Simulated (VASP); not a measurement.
Write the native input for VASP 6.6.1 that does the following.

```yaml
Task: single point
Functional: PBE
Potentials_or_basis: VASP PAW PBE potentials, release 64 (Co, Ag, C, N)
Cutoff: 520 eV
k_mesh: 4 × 4 × 4
Occupations: gaussian, width 0.1 eV
Spin: collinear spin, ferromagnetic start
Starting_moments: "[3.0, 0.0, 0.0, 0.0, 0.0, 0.0, 0.0, 0.0, 0.0, 0.0, 0.0, 0.0, 0.0, 0.0] μB"
Dipole_correction: no
Further_INCAR_settings: ALGO = Normal; EDIFF = 1e-06; NBANDS = 54
```

The structure of CoAgC6N6 lies in POSCAR:

```
CoAgC6N6
1.0
    0.0000000000      5.1995000000      5.1995000000
    5.1995000000      0.0000000000      5.1995000000
    5.1995000000      5.1995000000      0.0000000000
Co Ag C N
1 1 6 6
Direct
    0.5000000000      0.5000000000      0.5000000000
    0.0000000000      0.0000000000      0.0000000000
    0.8055582300      0.1944417700      0.1944417700
    0.1944417700      0.8055582300      0.1944417700
    0.1944417700      0.1944417700      0.8055582300
    0.1944417700      0.8055582300      0.8055582300
    0.8055582300      0.1944417700      0.8055582300
    0.8055582300      0.8055582300      0.1944417700
    0.6930474100      0.3069525900      0.3069525900
    0.3069525900      0.6930474100      0.3069525900
    0.3069525900      0.3069525900      0.6930474100
    0.3069525900      0.6930474100      0.6930474100
    0.6930474100      0.3069525900      0.6930474100
    0.6930474100      0.6930474100      0.3069525900
```

The input as run:

INCAR

```
SYSTEM = CoAgC6N6
PREC = Accurate
ENCUT = 520
EDIFF = 1E-6
ISMEAR = 0
SIGMA = 0.1
LREAL = .False.
LASPH = .True.
NELM = 150
ALGO = Normal
ISIF = 2
LWAVE = .False.
LCHARG = .False.
ISPIN = 2
MAGMOM = 3 0 0 0 0 0 0 0 0 0 0 0 0 0
LORBIT = 11
LMAXMIX = 4
GGA = PE
NBANDS = 54
```

KPOINTS

```
regular mesh
0
Gamma
  4 4 4
  0 0 0
```

Potentials or basis: VASP PAW PBE potentials, release 64 (Co, Ag, C, N).

Launch:

```sh
$ cat potpaw_PBE.64/Co/POTCAR potpaw_PBE.64/Ag/POTCAR potpaw_PBE.64/C/POTCAR potpaw_PBE.64/N/POTCAR > POTCAR
$ mpirun -np 1 vasp_std > vasp.out
```

It gave:

```yaml
Pressure: 1.6 GPa
Largest_force: 2.133 eV/Å
Net_moment: 1.65 μB per cell
Site_moments: Co +0.64; Ag +0.35; C +0.08; N -0.00 μB
Valence_electrons_inside_the_program's_atomic_spheres: Co 8.09; Ag 10.41; C 2.59; N 3.85
```

Caveat: a cell with one magnetic atom can't hold antiferromagnetic order, which such compounds often take; forces of over 1 eV/Å act on the atoms, so gaps and moduli don't describe the material at rest.

Wall time 11 min on 1 thread of Intel Xeon 8481C, on a shared host, peak memory 0.69 GiB.
